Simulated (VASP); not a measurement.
# BN in VASP: single point with PBE+D3(BJ)

Aim: the single point of BN with PBE+D3(BJ).

Program: VASP 6.6.1. These are calculated values, not measurements. Logs are shortened: lines on timing, memory, paths and dates and some standing lists are left out, and cuts for length are marked.

### Step 1. The cell of the first run

The cell holds a slab with vacuum, 2 atoms: a = 2.509 Å, b = 2.509 Å, c = 20.310 Å, α = 90.00°, β = 90.00°, γ = 120.00°.

### Step 2. Single point, PBE+D3(BJ)

Input file INCAR:

```
PREC = Accurate ; ENCUT = 520
EDIFF = 1E-6 ; ISMEAR = 0
SIGMA = 0.05 ; LREAL = False
LASPH = True ; NELM = 120
ALGO = Normal ; ISIF = 2
LWAVE = False ; LCHARG = False
LDIPOL = True ; IDIPOL = 3
DIPOL = 0.5 0.5 0.500 ; GGA = PE
IVDW = 12 ; NBANDS = 11
GGA_COMPAT = False ; NELMDL = -8
```

Input file KPOINTS:

```
Automatic mesh
0
Gamma
  15 15 1
```

Input file POSCAR:

```
BN
1.0
    2.5088258157     -0.0000000028      0.0000000000
   -1.2544129055      2.1727068914      0.0000000000
    0.0000000000      0.0000000000     20.3100000184
B N
1 1
Direct
    0.3333333333      0.6666666667      0.5000004940
    0.6666666667      0.3333333333      0.4999995060
```

Potentials or basis: VASP PAW PBE potentials, release 64 (B, N).

On the command line:

```console
cat potpaw_PBE.64/B/POTCAR potpaw_PBE.64/N/POTCAR > POTCAR
mpirun -np 1 vasp_std > vasp.out
```

OUTCAR:

```text
PREC = Accurate
   ENCUT = 520
   EDIFF = 1E-6
   ISMEAR = 0
   LREAL = False
   LASPH = True
   NELM = 120
   ISIF = 2
   GGA = PE
   IVDW = 12
   NELMDL = -8
 IVDW          = 12

 ion  position               nearest neighbor table
   1  0.333  0.667  0.500-   2 1.45   2 1.45   2 1.45
   2  0.667  0.333  0.500-   1 1.45   1 1.45   1 1.45

  LATTYP: Found a hexagonal cell.
 ALAT       =     2.5088258157
 C/A-ratio  =     8.0954205315

  Lattice vectors:

 A1 = (   2.5088258157,  -0.0000000028,   0.0000000000)
 A2 = (  -1.2544129055,   2.1727068914,   0.0000000000)
 A3 = (   0.0000000000,   0.0000000000,  20.3100000184)

Analysis of symmetry for initial positions (statically):
=====================================================================
 Subroutine PRICEL returns:
 Original cell was already a primitive cell.

 Routine SETGRP: Setting up the symmetry group for a
 hexagonal supercell.

 Subroutine GETGRP returns: Found 12 space group operations
 (whereof 12 operations were pure point group operations)
 out of a pool of 24 trial point group operations.

The static configuration has the point symmetry D_3h.

Analysis of symmetry for dynamics (positions and initial velocities):
=====================================================================
 Subroutine PRICEL returns:
 Original cell was already a primitive cell.

 Routine SETGRP: Setting up the symmetry group for a
 hexagonal supercell.

 Subroutine GETGRP returns: Found 12 space group operations
 (whereof 12 operations were pure point group operations)
 out of a pool of 24 trial point group operations.

The dynamic configuration has the point symmetry D_3h.

 Subroutine INISYM returns: Found 12 space group operations
 (whereof 12 operations are pure point group operations),
 and found     1 'primitive' translations

----------------------------------------------------------------------------------------

                                     Primitive cell

  volume of cell :     110.7087

  direct lattice vectors                    reciprocal lattice vectors
     2.508825816 -0.000000003  0.000000000     0.398592837  0.230127681  0.000000000
    -1.254412905  2.172706891  0.000000000     0.000000001  0.460255364  0.000000000
     0.000000000  0.000000000 20.310000018     0.000000000  0.000000000  0.049236829

  length of vectors
     2.508825816  2.508825816 20.310000018     0.460255364  0.460255364  0.049236829

  position of ions in fractional coordinates (direct lattice)
     0.333333333  0.666666667  0.500000494
     0.666666667  0.333333333  0.499999506

  ion indices of the primitive-cell ions
   primitive index   ion index
                 1           1
                 2           2

----------------------------------------------------------------------------------------

 KPOINTS: Automatic mesh

Automatic generation of k-mesh.
 Grid dimensions read from file:
 generate k-points for:   15   15    1

 Generating k-lattice:

  Cartesian coordinates                     Fractional coordinates (reciprocal lattice)
     0.026572856  0.015341845  0.000000000     0.066666667  0.000000000  0.000000000
     0.000000000  0.030683691  0.000000000    -0.000000000  0.066666667  0.000000000
     0.000000000  0.000000000  0.049236829     0.000000000  0.000000000  1.000000000

  Length of vectors
     0.030683691  0.030683691  0.049236829

  Shift w.r.t. Gamma in fractional coordinates (k-lattice)
     0.000000000  0.000000000  0.000000000

 Subroutine IBZKPT returns following result:
 ===========================================

 Found     27 irreducible k-points:

 Following reciprocal coordinates:
            Coordinates               Weight
  0.000000  0.000000  0.000000      1.000000
  0.066667  0.000000  0.000000      6.000000
  0.133333  0.000000  0.000000      6.000000
  0.200000  0.000000  0.000000      6.000000
  0.266667  0.000000  0.000000      6.000000
  0.333333  0.000000  0.000000      6.000000
[... 16 lines left out ...]
  0.333333  0.200000  0.000000     12.000000
  0.400000  0.200000  0.000000      6.000000
 [... further k-points ...]
   k-points           NKPTS =     27   k-points in BZ     NKDIM =     27   number of bands    NBANDS=     11
   number of dos      NEDOS =    301   number of ions     NIONS =      2
   total plane-waves  NPLWV =  64000
   dimension x,y,z NGX =    20 NGY =   20 NGZ =  160
   dimension x,y,z NGXF=    40 NGYF=   40 NGZF=  320
   ions per type =               1   1
   NGX,Y,Z   is equivalent  to a cutoff of  13.25, 13.25, 13.10 a.u.
   NGXF,Y,Z  is equivalent  to a cutoff of  26.51, 26.51, 26.19 a.u.
 SYSTEM =  unknown system
   PREC   = accura    normal or accurate (medium, high low for compatibility)
   ISTART =      0    job   : 0-new  1-cont  2-samecut
   ICHARG =      2    charge: 1-file 2-atom 10-const
   ISPIN  =      1    spin polarized calculation?
   LNONCOLLINEAR =      F non collinear calculations
   LSORBIT =      F    spin-orbit coupling
   LASPH  =      T    aspherical Exc in radial PAW
   ENCUT  =  520.0 eV  38.22 Ry    6.18 a.u.   4.66  4.66 37.76*2*pi/ulx,y,z
   NELM   =    120;   NELMIN=  2; NELMDL= -8     # of ELM steps
   EDIFF  = 0.1E-05   stopping-criterion for ELM
   LREAL  =      F    real-space projection
   EDIFFG = 0.1E-04   stopping-criterion for IOM
   NSW    =      0    number of steps for IOM
   IBRION =     -1    ionic relax: 0-MD 1-quasi-New 2-CG
   NFREE  =      0    steps in history (QN), initial steepest desc. (CG)
   ISIF   =      2    stress and relaxation
   ISYM   =      2    0-nonsym 1-usesym 2-fastsym
   POTIM  = 0.5000    time-step for ionic-motion
   TEBEG  =    0.0;   TEEND  =   0.0 temperature during run
   PSTRESS=    0.0 pullay stress
   NELECT =       8.0000    total number of electrons
   NUPDOWN=      -1.0000    fix difference up-down
   EMIN   =  10.00;   EMAX   =-10.00  energy-range for DOS
   EFERMI =   0.00;   METHOD = LEGACY
   ISMEAR =     0;   SIGMA  =   0.05  broadening in eV -4-tet -1-fermi 0-gaus
   EFERMI_NEDOS =   21; number of points for ismear=-14 and -15
   IALGO  =     38    algorithm
   IMIX   =      4    mixing-type and parameters
     AMIX     =   0.40;   BMIX     =  1.00
     AMIX_MAG =   1.60;   BMIX_MAG =  1.00
  volume/ion in A,a.u.               =      55.35       373.55
  Fermi-wavevector in a.u.,A,eV,Ry     =   0.681885  1.288575  6.326257  0.464967
  Thomas-Fermi vector in A             =   1.760797
   LORBIT       =      0    0 simple, 1 ext, 2 COOP (PROOUT), +10 PAW based schemes
   GGA     = PE    functional components
   LHFCALC =     F    Hartree Fock is set to
   AEXX    =    0.0000 exact exchange contribution
   IVDW    =    12    specifies the selected vdW correction
   LEPSILON=     F    determine dielectric tensor
   LRPA    =     F    only Hartree local field effects (RPA)
 non-spin polarized calculation
 Gauss-broadening in eV      SIGMA  =   0.05
  energy-cutoff  :      520.00
  volume of cell :      110.71
 maximum number of plane-waves:      3027
 NGX is ok and might be reduce to    20
   NGX =  9   NGY =  9   NGZ = 75

 number of electron       8.0000000 magnetization

 dipolmoment           0.000000      0.000000      0.000017 electrons x Angstroem

 Free energy of the ion-electron system (eV)
  ---------------------------------------------------
  ext. energy  EPLUGINS =         0.00000000
  ---------------------------------------------------
  free energy    TOTEN  =       -17.60032514 eV

  energy without entropy =      -17.60032514  energy(sigma->0) =      -17.60032514

 E-fermi :  -4.2750     XC(G=0):  -2.0880

 val. band max:       -4.4903437529   @ k =   0.3333   0.3333   0.0000
 cond. band min:       0.1820880699   @ k =   0.3333   0.3333   0.0000
 fundamental gap:      4.6724318228
 Fermi energy:        -4.2749555772

 k-point     1 :       0.0000    0.0000    0.0000
  band No.  band energies     occupation
      1     -22.1277      2.00000
      2      -9.7103      2.00000
      3      -5.8382      2.00000
      4      -5.8382      2.00000
      5       0.1965      0.00000
      6       1.1020      0.00000
      7       1.4448      0.00000
      8       2.3336      0.00000
      9       2.6809      0.00000
     10       4.3093      0.00000
     11       4.7765      0.00000

 k-point     2 :       0.0667    0.0000    0.0000
  band No.  band energies     occupation
      1     -22.0424      2.00000
      2      -9.5958      2.00000
      3      -6.2018      2.00000
      4      -6.0059      2.00000
      5       0.3440      0.00000
      6       1.2375      0.00000
      7       1.5869      0.00000
      8       2.4693      0.00000
      9       2.8248      0.00000
     10       4.4331      0.00000
     11       4.9223      0.00000

 k-point     3 :       0.1333    0.0000    0.0000
  band No.  band energies     occupation
      1     -21.7894      2.00000
      2      -9.2556      2.00000
      3      -7.1699      2.00000
      4      -6.4437      2.00000
      5       0.7733      0.00000
      6       1.6401      0.00000
      7       2.0120      0.00000
      8       2.8721      0.00000
      9       3.2500      0.00000
     10       4.7822      0.00000
     11       5.3339      0.00000
[... 267 lines left out ...]
 k-point    23 :       0.3333    0.2000    0.0000
  band No.  band energies     occupation
      1     -18.9382      2.00000
      2     -12.6085      2.00000
      3     -10.2777      2.00000
      4      -5.2303      2.00000
      5       0.7175      0.00000
      6       6.7065      0.00000
      7       7.7152      0.00000
      8       8.2808      0.00000
      9       8.6102      0.00000
     10       8.9350      0.00000
     11       9.6069      0.00000

 k-point    24 :       0.4000    0.2000    0.0000
  band No.  band energies     occupation
      1     -18.7288      2.00000
      2     -12.9041      2.00000
      3     -10.4054      2.00000
      4      -4.8917      2.00000
      5       0.3285      0.00000
      6       7.6047      0.00000
      7       8.4351      0.00000
      8       8.7921      0.00000
      9       9.6325      0.00000
     10       9.9925      0.00000
     11      10.3278      0.00000

 [... further k-points ...]

------------------------ aborting loop because EDIFF is reached ----------------------------------------

 vacuum level on the upper side and lower side of the slab       (xc-potential included)        -0.154        -0.155

 Edisp (eV)   -0.15420

 E8    (eV) :    -0.0495

  FORCE on cell =-STRESS in cart. coord.  units (eV):
  Direction    XX          YY          ZZ          XY          YZ          ZX
  --------------------------------------------------------------------------------------
  -------------------------------------------------------------------------------------
  Total       0.01775     0.01775    -0.01917    -0.00000     0.00000     0.00000
  in kB       0.25690     0.25690    -0.27748    -0.00000     0.00000     0.00000
  external pressure =        0.08 kB  Pullay stress =        0.00 kB

 VOLUME and BASIS-vectors are now :
 -----------------------------------------------------------------------------
  energy-cutoff  :      520.00
  volume of cell :      110.71
      direct lattice vectors                 reciprocal lattice vectors
     2.508825816 -0.000000003  0.000000000     0.398592837  0.230127681  0.000000000
    -1.254412905  2.172706891  0.000000000     0.000000001  0.460255364  0.000000000
     0.000000000  0.000000000 20.310000018     0.000000000  0.000000000  0.049236829

 POSITION                                       TOTAL-FORCE (eV/Angst)
 -----------------------------------------------------------------------------------
      0.00000      1.44847     10.15501        -0.000000      0.000000      0.000000
      1.25441      0.72424     10.15499         0.000000      0.000000      0.000000
 -----------------------------------------------------------------------------------
    total drift:                               -0.000000      0.000000      0.007920

  FREE ENERGIE OF THE ION-ELECTRON SYSTEM (eV)
  ---------------------------------------------------
  free  energy   TOTEN  =       -17.7545283914 eV

  energy  without entropy=      -17.7545283914  energy(sigma->0) =      -17.75452839

 vacuum level on the upper side and lower side of the slab         1.248         1.248
```

It took 55 s on 1 thread of Intel Xeon Platinum 8259CL at 2.50GHz (Skylake/Cascade Lake), shared host; peak memory 0.24 GiB.

What came out:

- Free energy: -17.7545 eV
- Band gap on the k mesh: 4.67 eV, direct
- Dispersion energy per atom: -0.077 eV

Levels at points of the mesh, in eV from the valence-band top:
| k point | band 2 | band 3 | band 4 | band 5 | band 6 | band 7 |
| --- | --- | --- | --- | --- | --- | --- |
| (0.00, 0.00, 0.00) | -5.22 | -1.35 | -1.35 | 4.69 | 5.59 | 5.94 |
